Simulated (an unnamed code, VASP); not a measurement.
## One calculation of TiN, two programs

```
Ti N
1.0
     0.00000    2.15443    2.15443
     2.15443    0.00000    2.15443
     2.15443    2.15443    0.00000
Ti N
1 1
Direct
  0.00000 0.00000 0.00000
  0.50000 0.50000 0.50000
```

Alike in both runs: task relaxation of cell and atoms; functional r2SCAN; k mesh 17 × 17 × 17; occupations fermi-dirac, width 0.08 eV; no spin polarisation.

|  | VASP | unnamed code |
| --- | --- | --- |
| version | VASP 6.6.1 | unnamed code |
| potentials or method | VASP PAW PBE potentials, release 64 (Ti_sv, N) | PAW with the unnamed code's default frozen-core files, scalar-relativistic |
| plane-wave cutoff (eV) | 660 | 500 |
| valence electrons in the cell | 17 | 17 |

The unnamed code gave:

| Property | Result |
| --- | --- |
| relaxed volume (Å³/atom) | 9.48 |
| relaxed length of the cell vector where the two differ most in proportion (Å) | 2.993 |

Question: Estimate VASP's values.

Answer: Relaxed volume (Å³/atom): 9.53; relaxed length of the cell vector where the two differ most in proportion (Å): 2.998.

VASP's potentials were made for PBE, not for r2SCAN.

How long it took:

|  | VASP | unnamed code |
| --- | --- | --- |
| wall time | not given | 8.4 s |
| run on | 1 core | 2 threads |
| processor | virtual AMD Turin | Intel Xeon 6975P-C (Granite Rapids) |
| launch command | `mpirun -np 1 vasp_std > vasp.out` | `dft run input.yaml --threads 2 --pin off --max-ram 4096MiB --backend cpu --events-out ev --progress --plain --runs-dir out` |

Each time is that of a single run on a host shared with other jobs, which can slow it. The unnamed code's time covers its whole relaxation, of 5 steps. The unnamed code was a development build. These times show the scale of the cost.
